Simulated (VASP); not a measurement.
# SnS (Pnma) in VASP: notebook

The runs below take SnS through single point, with revPBE, PBE+D4.

Program: VASP 6.6.1. These are calculated values, not measurements. Logs are shortened: lines on timing, memory, paths and dates and some standing lists are left out, and cuts for length are marked.

**Measured values to compare with.**

“Linear dichroism of the optical properties of SnS and SnSe van der Waals crystals”, 2024, arxiv:2409.17412 reports, for a bulk crystal of SnS: band gap 1.09 eV (indirect) at 300 K; band gap 1.16 eV (indirect) at 20 K.

The runs below are set against these values where they give the same quantity.

### Step 1. The cell of the first run

The structure is orthorhombic, space group Pnma (No. 62). Conventional cell: a = 11.274 Å, b = 4.013 Å, c = 4.363 Å, α = 90.00°, β = 90.00°, γ = 90.00°. Sn (site symmetry m) has 6 S at 2.64 to 3.41 Å within 3.5 Å. Within 3.5 Å of S (site symmetry m) lie 6 Sn at 2.64 to 3.41 Å.

### Step 2. Single point, revPBE

INCAR

```
PREC = Accurate
ENCUT = 500
EDIFF = 1E-6
ISMEAR = -1
SIGMA = 0.05
LREAL = F
LASPH = T
NELM = 120
ALGO = Normal
ISIF = 2
LWAVE = F
LCHARG = F
GGA = RE
NBANDS = 50
GGA_COMPAT = F
```

KPOINTS

```
Automatic mesh
0
Gamma
  3 7 6
```

POSCAR

```
SnS
1.0
   11.2741743471      0.0000000000      0.0000000000
    0.0000000000      4.0134047430      0.0000000000
    0.0000000000      0.0000000000      4.3627028232
Sn S
4 4
Direct
    0.8806000000      0.7500000000      0.8802000000
    0.6194000000      0.2500000000      0.3802000000
    0.3806000000      0.7500000000      0.6198000000
    0.1194000000      0.2500000000      0.1198000000
    0.1492000000      0.7500000000      0.5207000000
    0.3508000000      0.2500000000      0.0207000000
    0.6492000000      0.7500000000      0.9793000000
    0.8508000000      0.2500000000      0.4793000000
```

Potentials or basis: VASP PAW PBE potentials, release 64 (Sn_d, S).

Run with:

```sh
> cat potpaw_PBE.64/Sn_d/POTCAR potpaw_PBE.64/S/POTCAR > POTCAR
> mpirun -np 1 vasp_std > vasp.out
```

OUTCAR:

```text
PREC = Accurate
   ENCUT = 500
   EDIFF = 1E-6
   ISMEAR = -1
   LREAL = F
   LASPH = T
   NELM = 120
   ISIF = 2
   GGA = RE

 ion  position               nearest neighbor table
   1  0.881  0.750  0.880-   7 2.64   8 2.68   8 2.68   4 3.52   4 3.52
   2  0.619  0.250  0.380-   8 2.64   7 2.68   7 2.68   3 3.52   3 3.52
   3  0.381  0.750  0.620-   5 2.64   6 2.68   6 2.68   2 3.52   2 3.52
   4  0.119  0.250  0.120-   6 2.64   5 2.68   5 2.68   1 3.52   1 3.52
   5  0.149  0.750  0.521-   3 2.64   4 2.68   4 2.68
   6  0.351  0.250  0.021-   4 2.64   3 2.68   3 2.68
   7  0.649  0.750  0.979-   1 2.64   2 2.68   2 2.68
   8  0.851  0.250  0.479-   2 2.64   1 2.68   1 2.68

  LATTYP: Found a simple orthorhombic cell.
 ALAT       =     4.0134047430
 B/A-ratio  =     1.0870328568
 C/A-ratio  =     2.8091296715

  Lattice vectors:

 A1 = (   0.0000000000,   4.0134047430,   0.0000000000)
 A2 = (   0.0000000000,   0.0000000000,   4.3627028232)
 A3 = (  11.2741743471,   0.0000000000,   0.0000000000)

Analysis of symmetry for initial positions (statically):
=====================================================================
 Subroutine PRICEL returns:
 Original cell was already a primitive cell.

 Routine SETGRP: Setting up the symmetry group for a
 simple orthorhombic supercell.

 Subroutine GETGRP returns: Found  8 space group operations
 (whereof  2 operations were pure point group operations)
 out of a pool of  8 trial point group operations.

The static configuration has the point symmetry S_2 .
 The point group associated with its full space group is D_2h.

Analysis of symmetry for dynamics (positions and initial velocities):
=====================================================================
 Subroutine PRICEL returns:
 Original cell was already a primitive cell.

 Routine SETGRP: Setting up the symmetry group for a
 simple orthorhombic supercell.

 Subroutine GETGRP returns: Found  8 space group operations
 (whereof  2 operations were pure point group operations)
 out of a pool of  8 trial point group operations.

The dynamic configuration has the point symmetry S_2 .
 The point group associated with its full space group is D_2h.

 Subroutine INISYM returns: Found  8 space group operations
 (whereof  2 operations are pure point group operations),
 and found     1 'primitive' translations

----------------------------------------------------------------------------------------

                                     Primitive cell

  volume of cell :     197.4028

  direct lattice vectors                    reciprocal lattice vectors
    11.274174347  0.000000000  0.000000000     0.088698291  0.000000000  0.000000000
     0.000000000  4.013404743  0.000000000     0.000000000  0.249165002  0.000000000
     0.000000000  0.000000000  4.362702823     0.000000000  0.000000000  0.229215704

  length of vectors
    11.274174347  4.013404743  4.362702823     0.088698291  0.249165002  0.229215704

  position of ions in fractional coordinates (direct lattice)
     0.880600000  0.750000000  0.880200000
     0.619400000  0.250000000  0.380200000
     0.380600000  0.750000000  0.619800000
     0.119400000  0.250000000  0.119800000
     0.149200000  0.750000000  0.520700000
     0.350800000  0.250000000  0.020700000
     0.649200000  0.750000000  0.979300000
     0.850800000  0.250000000  0.479300000

  ion indices of the primitive-cell ions
   primitive index   ion index
                 1           1
                 2           2
                 3           3
                 4           4
                 5           5
                 6           6
                 7           7
                 8           8

----------------------------------------------------------------------------------------

 KPOINTS: Automatic mesh

Automatic generation of k-mesh.
 Grid dimensions read from file:
 generate k-points for:    3    7    6

 Generating k-lattice:

  Cartesian coordinates                     Fractional coordinates (reciprocal lattice)
     0.029566097  0.000000000  0.000000000     0.333333333  0.000000000  0.000000000
     0.000000000  0.035595000  0.000000000     0.000000000  0.142857143  0.000000000
     0.000000000  0.000000000  0.038202617     0.000000000  0.000000000  0.166666667

  Length of vectors
     0.029566097  0.035595000  0.038202617

  Shift w.r.t. Gamma in fractional coordinates (k-lattice)
     0.000000000  0.000000000  0.000000000

 Subroutine IBZKPT returns following result:
 ===========================================

 Found     32 irreducible k-points:

 Following reciprocal coordinates:
            Coordinates               Weight
  0.000000  0.000000  0.000000      1.000000
  0.333333  0.000000  0.000000      2.000000
  0.000000  0.142857  0.000000      2.000000
  0.333333  0.142857  0.000000      4.000000
  0.000000  0.285714  0.000000      2.000000
  0.333333  0.285714  0.000000      4.000000
[... 16 lines left out ...]
  0.000000  0.428571  0.333333      4.000000
  0.333333  0.428571  0.333333      8.000000
 [... further k-points ...]
   k-points           NKPTS =     32   k-points in BZ     NKDIM =     32   number of bands    NBANDS=     50
   number of dos      NEDOS =    301   number of ions     NIONS =      8
   total plane-waves  NPLWV =  80640
   dimension x,y,z NGX =    84 NGY =   30 NGZ =   32
   dimension x,y,z NGXF=   168 NGYF=   60 NGZF=   64
   ions per type =               4   4
   NGX,Y,Z   is equivalent  to a cutoff of  12.39, 12.43, 12.19 a.u.
   NGXF,Y,Z  is equivalent  to a cutoff of  24.77, 24.85, 24.39 a.u.
 SYSTEM =  unknown system
   PREC   = accura    normal or accurate (medium, high low for compatibility)
   ISTART =      0    job   : 0-new  1-cont  2-samecut
   ICHARG =      2    charge: 1-file 2-atom 10-const
   ISPIN  =      1    spin polarized calculation?
   LNONCOLLINEAR =      F non collinear calculations
   LSORBIT =      F    spin-orbit coupling
   LASPH  =      T    aspherical Exc in radial PAW
   ENCUT  =  500.0 eV  36.75 Ry    6.06 a.u.  20.56  7.32  7.95*2*pi/ulx,y,z
   NELM   =    120;   NELMIN=  2; NELMDL= -5     # of ELM steps
   EDIFF  = 0.1E-05   stopping-criterion for ELM
   LREAL  =      F    real-space projection
   EDIFFG = 0.1E-04   stopping-criterion for IOM
   NSW    =      0    number of steps for IOM
   IBRION =     -1    ionic relax: 0-MD 1-quasi-New 2-CG
   NFREE  =      0    steps in history (QN), initial steepest desc. (CG)
   ISIF   =      2    stress and relaxation
   ISYM   =      2    0-nonsym 1-usesym 2-fastsym
   POTIM  = 0.5000    time-step for ionic-motion
   TEBEG  =    0.0;   TEEND  =   0.0 temperature during run
   PSTRESS=    0.0 pullay stress
   NELECT =      80.0000    total number of electrons
   NUPDOWN=      -1.0000    fix difference up-down
   EMIN   =  10.00;   EMAX   =-10.00  energy-range for DOS
   EFERMI =   0.00;   METHOD = LEGACY
   ISMEAR =    -1;   SIGMA  =   0.05  broadening in eV -4-tet -1-fermi 0-gaus
   EFERMI_NEDOS =   21; number of points for ismear=-14 and -15
   IALGO  =     38    algorithm
   IMIX   =      4    mixing-type and parameters
     AMIX     =   0.40;   BMIX     =  1.00
     AMIX_MAG =   1.60;   BMIX_MAG =  1.00
  volume/ion in A,a.u.               =      24.68       166.52
  Fermi-wavevector in a.u.,A,eV,Ry     =   1.211492  2.289387 19.969430  1.467712
  Thomas-Fermi vector in A             =   2.347005
   LORBIT       =      0    0 simple, 1 ext, 2 COOP (PROOUT), +10 PAW based schemes
   GGA     = RE    functional components
   LHFCALC =     F    Hartree Fock is set to
   AEXX    =    0.0000 exact exchange contribution
   IVDW    =     0    specifies the selected vdW correction
   LEPSILON=     F    determine dielectric tensor
   LRPA    =     F    only Hartree local field effects (RPA)
 non-spin polarized calculation
  energy-cutoff  :      500.00
  volume of cell :      197.40
 maximum number of plane-waves:      5054
 NGX is ok and might be reduce to    84
   NGX = 41   NGY = 15   NGZ = 15

 number of electron      80.0000051 magnetization

 Free energy of the ion-electron system (eV)
  ---------------------------------------------------
  ext. energy  EPLUGINS =         0.00000000
  ---------------------------------------------------
  free energy    TOTEN  =       -33.02121721 eV

  energy without entropy =      -33.02121438  energy(sigma->0) =      -33.02121579

 E-fermi :   6.5137     XC(G=0):  -9.6545

 val. band max:        5.9783355832   @ k =   0.3333   0.0000   0.5000
 cond. band min:       7.0021899502   @ k =   0.0000   0.2857   0.0000
 fundamental gap:      1.0238543669
 Fermi energy:         6.5136969231

 k-point     1 :       0.0000    0.0000    0.0000
  band No.  band energies     occupation
      1     -15.2771      2.00000
      2     -15.2657      2.00000
      3     -15.2599      2.00000
      4     -15.2563      2.00000
      5     -15.2507      2.00000
      6     -15.2460      2.00000
[... 42 lines left out ...]
     49      11.0636      0.00000
     50      11.3328      0.00000

 k-point     2 :       0.3333    0.0000    0.0000
  band No.  band energies     occupation
      1     -15.2745      2.00000
      2     -15.2688      2.00000
      3     -15.2593      2.00000
      4     -15.2574      2.00000
      5     -15.2501      2.00000
      6     -15.2483      2.00000
[... 42 lines left out ...]
     49      10.9988      0.00000
     50      11.4253      0.00000

 k-point     3 :       0.0000    0.1429    0.0000
  band No.  band energies     occupation
      1     -15.2714      2.00000
      2     -15.2623      2.00000
      3     -15.2547      2.00000
      4     -15.2533      2.00000
      5     -15.2529      2.00000
      6     -15.2499      2.00000
[... 42 lines left out ...]
     49      10.4531      0.00000
     50      11.5442      0.00000

 k-point     4 :       0.3333    0.1429    0.0000
  band No.  band energies     occupation
      1     -15.2691      2.00000
      2     -15.2644      2.00000
      3     -15.2550      2.00000
      4     -15.2538      2.00000
      5     -15.2530      2.00000
      6     -15.2518      2.00000
[... 999 lines left out ...]
 k-point    23 :       0.0000    0.4286    0.3333
  band No.  band energies     occupation
      1     -15.2759      2.00000
      2     -15.2747      2.00000
      3     -15.2685      2.00000
      4     -15.2682      2.00000
      5     -15.2453      2.00000
      6     -15.2432      2.00000
[... 42 lines left out ...]
     49      10.8055      0.00000
     50      11.4789      0.00000

 k-point    24 :       0.3333    0.4286    0.3333
  band No.  band energies     occupation
      1     -15.2743      2.00000
      2     -15.2732      2.00000
      3     -15.2704      2.00000
      4     -15.2695      2.00000
      5     -15.2437      2.00000
      6     -15.2419      2.00000
[... 42 lines left out ...]
     49      11.2021      0.00000
     50      11.4252      0.00000

 [... further k-points ...]
[... 5 lines left out ...]
  --------------------------------------------------------------------------------------
  -------------------------------------------------------------------------------------
  Total        3.0586620      2.7899827      2.7907223      0.0000000     -0.0000000      0.0000000
  in kB       24.8249698     22.6442928     22.6502956      0.0000000     -0.0000000      0.0000000
  external PRESSURE =      23.3731861 kB  Pullay stress =       0.0000000 kB

 VOLUME and BASIS-vectors are now :
 -----------------------------------------------------------------------------
  energy-cutoff  :      500.00
  volume of cell :      197.40
      direct lattice vectors                 reciprocal lattice vectors
    11.274174347  0.000000000  0.000000000     0.088698291  0.000000000  0.000000000
     0.000000000  4.013404743  0.000000000     0.000000000  0.249165002  0.000000000
     0.000000000  0.000000000  4.362702823     0.000000000  0.000000000  0.229215704

 POSITION                                       TOTAL-FORCE (eV/Angst)
 -----------------------------------------------------------------------------------
      9.92804      3.01005      3.84005         0.028943     -0.000000      0.024006
      6.98322      1.00335      1.65870        -0.028943      0.000000      0.024006
      4.29095      3.01005      2.70400         0.028943     -0.000000     -0.024006
      1.34614      1.00335      0.52265        -0.028943     -0.000000     -0.024006
      1.68211      3.01005      2.27166        -0.051632      0.000000      0.028451
      3.95498      1.00335      0.09031         0.051632      0.000000      0.028451
      7.31919      3.01005      4.27239        -0.051632      0.000000     -0.028451
      9.59207      1.00335      2.09104         0.051632      0.000000     -0.028451
 -----------------------------------------------------------------------------------
    total drift:                                0.000000     -0.000000      0.000000

  FREE ENERGIE OF THE ION-ELECTRON SYSTEM (eV)
  ---------------------------------------------------
  free  energy   TOTEN  =       -33.0212172114 eV

  energy  without entropy=      -33.0212143777  energy(sigma->0) =      -33.02121579
```

Wall time 8.6 min (1 thread of AMD EPYC 7R43 (Zen 3), shared host); peak memory 0.34 GiB.

Results:

- Free energy: -33.0212 eV
- Pressure: 2.3 GPa
- Largest force: 0.059 eV/Å
- Band gap on the k mesh: 1.02 eV, indirect (least direct gap 1.09 eV)

Forces in eV/Å, atoms in the order of the input:
```
Sn   0.029  0.000  0.024
Sn  -0.029  0.000  0.024
Sn   0.029  0.000 -0.024
Sn  -0.029  0.000 -0.024
S   -0.052  0.000  0.028
S    0.052  0.000  0.028
S   -0.052  0.000 -0.028
S    0.052  0.000 -0.028
```

Levels at points of the mesh, in eV from the valence-band top:
| k point | band 37 | band 38 | band 39 | band 40 | band 41 | band 42 | band 43 | band 44 |
| --- | --- | --- | --- | --- | --- | --- | --- | --- |
| (0.00, 0.00, 0.00) | -1.80 | -1.09 | -0.70 | -0.45 | 1.07 | 3.08 | 3.12 | 3.12 |
| (0.00, 0.00, 0.50) | -0.86 | -0.86 | -0.02 | -0.02 | 1.61 | 1.61 | 2.05 | 2.05 |

Caveat: the PAW data sets were made with another functional, which shifts forces and pressure a little; spin-orbit coupling is left out, which moves the levels of the heavy elements.

### Step 3. Single point, PBE+D4

This run uses another cell than the first one, of 23.82 Å³/atom, 0.965 times its volume.

INCAR

```
ALGO = Normal
EDIFF = 1E-6
ENCUT = 500
GGA = PE
GGA_COMPAT = F
ISIF = 2
ISMEAR = -1
IVDW = 13
LASPH = T
LCHARG = F
LREAL = F
LWAVE = F
NBANDS = 50
NELM = 120
PREC = Accurate
SIGMA = 0.05
```

KPOINTS

```
k-points
0
Gamma
  3 7 6
```

POSCAR

```
SnS
1.0
   11.1707632534      0.0000000000      0.0000000000
    0.0000000000      4.0004775813      0.0000000000
    0.0000000000      0.0000000000      4.2638198488
Sn S
4 4
Direct
    0.8813515631      0.7500000000      0.8875903572
    0.6186484369      0.2500000000      0.3875903572
    0.3813515631      0.7500000000      0.6124096428
    0.1186484369      0.2500000000      0.1124096428
    0.1472716254      0.7500000000      0.5249031718
    0.3527283746      0.2500000000      0.0249031718
    0.6472716254      0.7500000000      0.9750968282
    0.8527283746      0.2500000000      0.4750968282
```

Potentials or basis: VASP PAW PBE potentials, release 64 (Sn_d, S).

Run with:

```sh
> cat potpaw_PBE.64/Sn_d/POTCAR potpaw_PBE.64/S/POTCAR > POTCAR
> mpirun -np 1 vasp_std > vasp.out
```

Wall time 9 min (1 thread of AMD EPYC 7R43 (Zen 3), shared host); peak memory 0.34 GiB.

The run converged. Its results:

* Free energy: -38.4007 eV
* Pressure: -0.1 GPa
* Largest force: 0.005 eV/Å
* Band gap on the k mesh: 0.86 eV, indirect (least direct gap 0.91 eV)
* Dispersion energy per atom: -0.379 eV

Forces on the atoms (eV/Å):
```
Sn  -0.001  0.000  0.005
Sn   0.001  0.000  0.005
Sn  -0.001  0.000 -0.005
Sn   0.001  0.000 -0.005
S   -0.002  0.000  0.002
S    0.002  0.000  0.002
S   -0.002  0.000 -0.002
S    0.002  0.000 -0.002
```

Levels at points of the mesh, in eV from the valence-band top:
| k point | band 36 | band 37 | band 38 | band 39 | band 40 | band 41 | band 42 | band 43 | band 44 | band 45 |
| --- | --- | --- | --- | --- | --- | --- | --- | --- | --- | --- |
| (0.00, 0.00, 0.00) | -2.13 | -1.92 | -1.25 | -0.76 | -0.61 | 0.86 | 3.10 | 3.13 | 3.16 | 3.49 |
| (0.00, 0.00, 0.50) | -1.77 | -0.89 | -0.89 | -0.05 | -0.05 | 1.50 | 1.50 | 1.94 | 1.94 | 2.00 |

Caveat: spin-orbit coupling is left out, which moves the levels of the heavy elements.

### Step 4. How close it comes

Step 2. Measured gap of SnS: 1.09 eV (indirect; 300 K; “Linear dichroism of the optical properties of SnS and SnSe van der Waals crystals”, 2024, arxiv:2409.17412). This calculation gives 1.02 eV (-0.07 eV). 2 values of this kind are on record (1.09 to 1.16 eV); this one was drawn at random. Spin-orbit coupling on Sn is left out. The value is that of revPBE on a finite k mesh, which can miss the band edges, without temperature or zero-point motion. Semilocal functionals fall short of measured gaps as a rule.

Step 3. A measured gap of SnS is 1.16 eV (indirect; 20 K; “Linear dichroism of the optical properties of SnS and SnSe van der Waals crystals”, 2024, arxiv:2409.17412); the calculated 0.86 eV misses it by -0.30 eV. 2 values of this kind are on record (1.09 to 1.16 eV); this one was drawn at random. Spin-orbit coupling on Sn is left out. The value is that of PBE+D4 on a finite k mesh, which can miss the band edges, without temperature or zero-point motion. Semilocal functionals fall short of measured gaps as a rule.
